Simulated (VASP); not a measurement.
Runs of VASP 6.6.1 on Ti2C. The structure is trigonal, space group R-3m (No. 166). Conventional cell: a = 3.081 Å, b = 3.081 Å, c = 14.441 Å, α = 90.00°, β = 90.00°, γ = 120.00°. Ti (site symmetry 3m) has 3 C at 2.11 Å and 3 Ti at 2.89 Å within 2.9 Å. C (site symmetry -3m) has 6 Ti at 2.11 Å within 2.8 Å. 

```csv
k mesh,smearing,gap on the mesh (eV),pressure (GPa),largest force (eV/Å)
6 × 6 × 6,gaussian 0.1 eV,none,0.4,0.01
9 × 9 × 9,gaussian 0.01 eV,none,(a),-
"6 × 6 × 6, shifted",gaussian 0.1 eV,none,0.4,0.01
9 × 9 × 9,gaussian 0.1 eV,none,0.3,0.01
```

Alike in all rows: task single point; level r2SCAN; potentials or basis VASP PAW PBE potentials, release 64 (Ti_sv, C_h); no spin polarisation; cell as given; cutoff (eV) 1430.

Q: Fill in the values left out.

A: (a) 0.2.

Caveats: some runs use coarse meshes; the PAW data sets were made with another functional, which shifts forces and pressure a little.

A gap of «none» marks levels without a gap at the run's occupations.

Timing: 4 timed runs behind this (r2SCAN single point; inputs of 3 atoms) needed 13 to 53 min of wall time each, on one MPI rank of various AMD EPYC and Intel Xeon processors. Launch command: `mpirun -np 1 vasp_std > vasp.out`. The hosts were shared with other jobs, which can slow a run.
